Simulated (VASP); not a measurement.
# Cu in VASP: single point with PBEsol+D4

Aim: the single point of Cu with PBEsol+D4.

Everything below comes from runs of VASP 6.6.1. Logs are shortened: lines on timing, memory, paths and dates and some standing lists are left out, and cuts for length are marked.

**1. The cell of the first run**

The cell holds a slab with vacuum, 3 atoms: a = 2.457 Å, b = 2.457 Å, c = 20.980 Å, α = 90.00°, β = 90.00°, γ = 120.00°.

**2. Single point, PBEsol+D4**

Contents of INCAR:

```
PREC = Accurate
ENCUT = 520
EDIFF = 1E-6
ISMEAR = 1
SIGMA = 0.1
LREAL = False
LASPH = True
NELM = 120
ALGO = Normal
ISIF = 2
LWAVE = False
LCHARG = False
LDIPOL = True
IDIPOL = 3
DIPOL = 0.5 0.5 0.432
GGA = PS
IVDW = 13
NBANDS = 24
GGA_COMPAT = False
NELMDL = -8
```

Contents of KPOINTS:

```
regular mesh
0
Gamma
  15 15 1
```

Contents of POSCAR:

```
Cu
1.0
    2.4568680386      0.0000000000      0.0000000000
   -1.2284340193      2.1277101352      0.0000000000
    0.0000000000      0.0000000000     20.9804600188
Cu
3
Direct
    0.0000000000      0.0000000000      0.3336437806
    0.6666666667      0.3333333333      0.4316806639
    0.3333333333      0.6666666667      0.5293130686
```

Potentials or basis: VASP PAW PBE potentials, release 64 (Cu).

On the command line:

```sh
cat potpaw_PBE.64/Cu/POTCAR > POTCAR
mpirun -np 1 vasp_std > vasp.out
```

OUTCAR:

```text
PREC = Accurate
   ENCUT = 520
   EDIFF = 1E-6
   ISMEAR = 1
   LREAL = False
   LASPH = True
   NELM = 120
   ISIF = 2
   GGA = PS
   IVDW = 13
   NELMDL = -8

 ion  position               nearest neighbor table
   1  0.000  0.000  0.334-   2 2.50   2 2.50   2 2.50
   2  0.667  0.333  0.432-   3 2.49   3 2.49   3 2.49   1 2.50   1 2.50   1 2.50
   3  0.333  0.667  0.529-   2 2.49   2 2.49   2 2.49

  LATTYP: Found a hexagonal cell.
 ALAT       =     2.4568680386
 C/A-ratio  =     8.5395144099

  Lattice vectors:

 A1 = (   2.4568680386,   0.0000000000,   0.0000000000)
 A2 = (  -1.2284340193,   2.1277101352,   0.0000000000)
 A3 = (   0.0000000000,   0.0000000000,  20.9804600188)

Analysis of symmetry for initial positions (statically):
=====================================================================
 Subroutine PRICEL returns:
 Original cell was already a primitive cell.

 Routine SETGRP: Setting up the symmetry group for a
 hexagonal supercell.

 Subroutine GETGRP returns: Found  6 space group operations
 (whereof  6 operations were pure point group operations)
 out of a pool of 24 trial point group operations.

The static configuration has the point symmetry C_3v.

Analysis of symmetry for dynamics (positions and initial velocities):
=====================================================================
 Subroutine PRICEL returns:
 Original cell was already a primitive cell.

 Routine SETGRP: Setting up the symmetry group for a
 hexagonal supercell.

 Subroutine GETGRP returns: Found  6 space group operations
 (whereof  6 operations were pure point group operations)
 out of a pool of 24 trial point group operations.

The dynamic configuration has the point symmetry C_3v.

 Subroutine INISYM returns: Found  6 space group operations
 (whereof  6 operations are pure point group operations),
 and found     1 'primitive' translations

----------------------------------------------------------------------------------------

                                     Primitive cell

  volume of cell :     109.6754

  direct lattice vectors                    reciprocal lattice vectors
     2.456868039  0.000000000  0.000000000     0.407022267  0.234994416  0.000000000
    -1.228434019  2.127710135  0.000000000     0.000000000  0.469988831  0.000000000
     0.000000000  0.000000000 20.980460019     0.000000000  0.000000000  0.047663397

  length of vectors
     2.456868039  2.456868039 20.980460019     0.469988831  0.469988831  0.047663397
[... 89 lines left out ...]
   ISIF   =      2    stress and relaxation
   ISYM   =      2    0-nonsym 1-usesym 2-fastsym
   POTIM  = 0.5000    time-step for ionic-motion
   TEBEG  =    0.0;   TEEND  =   0.0 temperature during run
   PSTRESS=    0.0 pullay stress
   NELECT =      33.0000    total number of electrons
   NUPDOWN=      -1.0000    fix difference up-down
   EMIN   =  10.00;   EMAX   =-10.00  energy-range for DOS
   EFERMI =   0.00;   METHOD = LEGACY
   ISMEAR =     1;   SIGMA  =   0.10  broadening in eV -4-tet -1-fermi 0-gaus
   EFERMI_NEDOS =   21; number of points for ismear=-14 and -15
   IALGO  =     38    algorithm
   IMIX   =      4    mixing-type and parameters
     AMIX     =   0.40;   BMIX     =  1.00
     AMIX_MAG =   1.60;   BMIX_MAG =  1.00
  volume/ion in A,a.u.               =      36.56       246.71
  Fermi-wavevector in a.u.,A,eV,Ry     =   1.097008  2.073044 16.373606  1.203426
  Thomas-Fermi vector in A             =   2.233360
   LORBIT       =      0    0 simple, 1 ext, 2 COOP (PROOUT), +10 PAW based schemes
   GGA     = PS    functional components
   LHFCALC =     F    Hartree Fock is set to
   AEXX    =    0.0000 exact exchange contribution
   IVDW    =    13    specifies the selected vdW correction
   LEPSILON=     F    determine dielectric tensor
   LRPA    =     F    only Hartree local field effects (RPA)
 non-spin polarized calculation
 Methfessel and Paxton  Order N= 1 SIGMA  =   0.10
  energy-cutoff  :      520.00
  volume of cell :      109.68
 maximum number of plane-waves:      2998
   NGX =  9   NGY =  9   NGZ = 79

 dipolmoment           0.000000      0.000000      0.000175 electrons x Angstroem

 number of electron      32.9999986 magnetization

 dipolmoment           0.000000      0.000000     -0.000093 electrons x Angstroem

 Free energy of the ion-electron system (eV)
  ---------------------------------------------------
  ext. energy  EPLUGINS =         0.00000000
  ---------------------------------------------------
  free energy    TOTEN  =       -11.86125278 eV

  energy without entropy =      -11.86104209  energy(sigma->0) =      -11.86118255

 E-fermi :  -0.8950     XC(G=0):  -4.8439

 val. band max:       -0.9071848475   @ k =   0.0667   0.0000   0.0000
 cond. band min:      -0.8195000796   @ k =   0.1333   0.1333   0.0000
 fundamental gap:      0.0876847679
 Fermi energy:        -0.8949930629

 k-point     1 :       0.0000    0.0000    0.0000
  band No.  band energies     occupation
      1     -10.2421      2.00000
      2      -8.1895      2.00000
      3      -6.6716      2.00000
      4      -4.2917      2.00000
      5      -4.1749      2.00000
      6      -4.1274      2.00000
[... 637 lines left out ...]
     23       9.4400      0.00000
     24       9.7781      0.00000

 [... further k-points ...]

------------------------ aborting loop because EDIFF is reached ----------------------------------------

 vacuum level on the upper side and lower side of the slab       (xc-potential included)        -0.167        -0.163

  DFT-D4 for vdW energy calculation

  Edisp (eV):   -0.67444

  FORCE on cell =-STRESS in cart. coord.  units (eV):
  Direction    XX          YY          ZZ          XY          YZ          ZX
  --------------------------------------------------------------------------------------
  -------------------------------------------------------------------------------------
  Total       0.19905     0.19905     0.09377     0.00000     0.00000     0.00000
  in kB       2.90774     2.90774     1.36983     0.00000     0.00000     0.00000
  external pressure =        2.40 kB  Pullay stress =        0.00 kB

 VOLUME and BASIS-vectors are now :
 -----------------------------------------------------------------------------
  energy-cutoff  :      520.00
  volume of cell :      109.68
      direct lattice vectors                 reciprocal lattice vectors
     2.456868039  0.000000000  0.000000000     0.407022267  0.234994416  0.000000000
    -1.228434019  2.127710135  0.000000000     0.000000000  0.469988831  0.000000000
     0.000000000  0.000000000 20.980460019     0.000000000  0.000000000  0.047663397

 POSITION                                       TOTAL-FORCE (eV/Angst)
 -----------------------------------------------------------------------------------
      0.00000      0.00000      7.00000        -0.000000      0.000000     -0.004456
      1.22843      0.70924      9.05686         0.000000      0.000000     -0.039657
     -0.00000      1.41847     11.10523         0.000000     -0.000000      0.044113
 -----------------------------------------------------------------------------------
    total drift:                                0.000000      0.000000     -0.000977

  FREE ENERGIE OF THE ION-ELECTRON SYSTEM (eV)
  ---------------------------------------------------
  free  energy   TOTEN  =       -12.5356952512 eV

  energy  without entropy=      -12.5354845618  energy(sigma->0) =      -12.53562502

 vacuum level on the upper side and lower side of the slab         3.933         3.937
```

Wall time 1.8 min (1 thread of Intel Xeon 8481C, shared host); peak memory 0.24 GiB.

Results:

```yaml
Free_energy: -12.5357 eV
Largest_force: 0.044 eV/Å
Band_gap_on_the_k_mesh: zero (an odd number of electrons rules out a gap without spin polarisation)
Dispersion_energy_per_atom: -0.225 eV
```

Forces in eV/Å, atoms in the order of the input:
```
Cu   0.000  0.000 -0.004
Cu   0.000  0.000 -0.040
Cu   0.000  0.000  0.044
```

Levels at points of the mesh, in eV from the Fermi level:
| k point | band 14 | band 15 | band 16 | band 17 | band 18 | band 19 | band 20 | band 21 |
| --- | --- | --- | --- | --- | --- | --- | --- | --- |
| (0.00, 0.00, 0.00) | -1.91 | -1.91 | -1.76 | -1.69 | -1.69 | -0.43 | 4.39 | 4.86 |

Caveat: the PAW data sets were made with another functional, which shifts forces and pressure a little.

The gap in the log of VASP goes by the Fermi energy; the results here count the filled bands.